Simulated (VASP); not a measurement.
Input of a VASP 6.6.1 run:

File INCAR:

```
PREC = Accurate
ENCUT = 500
EDIFF = 1E-6
ISMEAR = 0
SIGMA = 0.01
LREAL = F
LASPH = T
NELM = 120
ALGO = Normal
ISIF = 2
LWAVE = F
LCHARG = T
GGA = CA
LELF = T
LVHAR = T
NBANDS = 16
GGA_COMPAT = F
```

File KPOINTS:

```
regular mesh
0
Gamma
  8 8 8
```

File POSCAR:

```
GaP
1.0
    0.0000000000      2.6858643208      2.6858643208
    2.6858643208      0.0000000000      2.6858643208
    2.6858643208      2.6858643208      0.0000000000
Ga P
1 1
Direct
    0.0000000000      0.0000000000      0.0000000000
    0.7500000000      0.7500000000      0.7500000000
```

Potentials or basis: VASP PAW LDA potentials, release 64 (Ga_d, P).

Command:

```bash
$ cat potpaw_LDA.64/Ga_d/POTCAR potpaw_LDA.64/P/POTCAR > POTCAR
$ mpirun -np 1 vasp_std > vasp.out
```

Task: What does it give for the band gap on the k mesh?

Result: 1.41 eV (least direct gap 2.00 eV).

Task: What does it give for the pressure?

Result: 1.1 GPa.

A k mesh can miss the band edges.

The LDA single point behind this (2 atoms in its input) took 14 s of wall time on one MPI rank of Intel Xeon 8481C. The host was shared, so the time is rough.
